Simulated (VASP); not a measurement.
Set up this calculation in VASP 6.6.1, as the native input.

```yaml
Task: single point
Functional: PBE
Potentials_or_basis: VASP PAW PBE potentials, release 64 (Si, C, O)
Cutoff: 520 eV
k_mesh: 4 × 5 × 1
Occupations: gaussian, width 0.05 eV
Spin: no spin polarisation
Dipole_correction: yes
Further_INCAR_settings: ALGO = Normal; EDIFF = 1e-06; NBANDS = 42; NELMDL = -8
```

The structure of Si12CO lies in POSCAR:

```
Si12CO
1.0
    7.7350711403      0.0000000000      0.0000000000
    0.0000000000      5.4695212563      0.0000000000
    0.0000000000      0.0000000000     21.7238421161
Si C O
12 1 1
Direct
    0.2500000000      0.0000000000      0.1841294914
    0.7500000000      0.0000000000      0.1841294914
    0.0000000000      0.2500000000      0.1841294914
    0.5000000000      0.2500000000      0.1841294914
    0.0000000000      0.5024402206      0.2710384099
    0.5000000000      0.5024402206      0.2710384099
    0.2500000000      0.7475597794      0.2710384099
    0.7500000000      0.7475597794      0.2710384099
    0.2500000000      0.0098635024      0.3555467801
    0.7500000000      0.0098635024      0.3555467801
    0.0000000000      0.2401364976      0.3555467801
    0.5000000000      0.2401364976      0.3555467801
    0.0000000000      0.0098635024      0.4222937207
    0.1493337296     -0.0095956016      0.4222937207
```

The input as run:

INCAR

```
SYSTEM = Si12CO
ALGO     = Normal         ! electronic algorithm
DIPOL    = 0.5 0.5 0.292
EDIFF    = 1E-6           ! SCF threshold, eV
ENCUT    = 520            ! plane-wave cutoff, eV
GGA      = PE             ! functional
GGA_COMPAT= .FALSE.      
IDIPOL   = 3            
ISIF     = 2              ! what is computed and relaxed
ISMEAR   = 0              ! smearing method
LASPH    = .TRUE.         ! aspherical terms in the spheres
LCHARG   = .TRUE.         ! write CHGCAR
LDIPOL   = .TRUE.       
LELF     = .TRUE.         ! ELF
LREAL    = .FALSE.        ! projectors in reciprocal space
LVACPOTAV= .TRUE.       
LVHAR    = .TRUE.       
LWAVE    = .FALSE.        ! write WAVECAR
NBANDS   = 42             ! bands
NELM     = 120            ! most SCF steps
NELMDL   = -8           
PREC     = Accurate       ! precision mode
SIGMA    = 0.05           ! smearing width, eV
```

KPOINTS

```
k-points
0
G
  4 5 1
  0 0 0
```

Potentials or basis: VASP PAW PBE potentials, release 64 (Si, C, O).

The run is started by

```sh
$ cat potpaw_PBE.64/Si/POTCAR potpaw_PBE.64/C/POTCAR potpaw_PBE.64/O/POTCAR > POTCAR
$ mpirun -np 1 vasp_std > vasp.out
```

It gave:

| Item | Value |
| --- | --- |
| Largest force | 11.964 eV/Å |
| Band gap on the k mesh | zero (bands 29 and 30 overlap by 0.08 eV) |

Run time: 17 min on 1 thread of Oxide Virtual Turin-like Processor, with other jobs on the host, peak memory 0.95 GiB.
